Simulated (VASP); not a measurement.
YbSe2: single point with PBE

The system is YbSe2.

```
Yb Se
1.0
     0.00000    3.39053    3.39053
     3.39053    0.00000    3.39053
     3.39053    3.39053    0.00000
Yb Se
1 2
Cartesian
  0.0000 0.0000 0.0000
  1.6953 1.6953 1.6953
  5.0858 5.0858 5.0858
```

```yaml
Program: VASP 6.6.1
Task: single point
Functional: PBE
Potentials_or_basis: VASP PAW PBE potentials, release 64 (Yb, Se)
Cutoff: 520 eV
k_mesh: 10 × 10 × 10
Occupations: gaussian, width 0.05 eV
Spin: collinear spin, ferromagnetic start
Starting_moments: "[1.0, 0.0, 0.0] μB"
Dipole_correction: no
Further_INCAR_settings: ALGO = Normal; EDIFF = 1e-07; NBANDS = 29
```

```yaml
Pressure: 0.8 GPa
Band_gap_on_the_k_mesh: zero (filled and empty bands overlap)
Net_moment: 0.00 μB per cell
Valence_electrons_inside_the_program's_atomic_spheres: Yb 22.04; Se 3.81
```

Levels at points of the mesh, in eV from the Fermi level:
Spin up:
```
           k point  band 15  band 16  band 17  band 18  band 19  band 20  band 21  band 22
(0.00, 0.00, 0.00)    -0.42    -0.41     0.46     0.46     0.46     3.35     3.35     4.30
(0.50, 0.00, 0.00)    -0.42    -0.42    -0.29    -0.26    -0.26     4.10     4.10     5.51
(0.50, 0.50, 0.00)    -0.37    -0.37    -0.09    -0.09     1.38     2.38     4.95     5.43
```
Spin down:
| k point | band 15 | band 16 | band 17 | band 18 | band 19 | band 20 | band 21 | band 22 |
| --- | --- | --- | --- | --- | --- | --- | --- | --- |
| (0.00, 0.00, 0.00) | -0.43 | -0.42 | 0.46 | 0.46 | 0.46 | 3.34 | 3.34 | 4.30 |
| (0.50, 0.00, 0.00) | -0.42 | -0.42 | -0.29 | -0.26 | -0.26 | 4.10 | 4.10 | 5.51 |
| (0.50, 0.50, 0.00) | -0.37 | -0.37 | -0.09 | -0.09 | 1.37 | 2.38 | 4.95 | 5.43 |

Run time: 14 min on 1 thread of Oxide Virtual Turin-like Processor, on a shared host, peak memory 0.34 GiB.

Caveat: spin-orbit coupling is left out, which moves the levels of the heavy elements. With open d or f shells a metallic result of PBE can be an artefact of self-interaction; +U or a hybrid may open a gap.
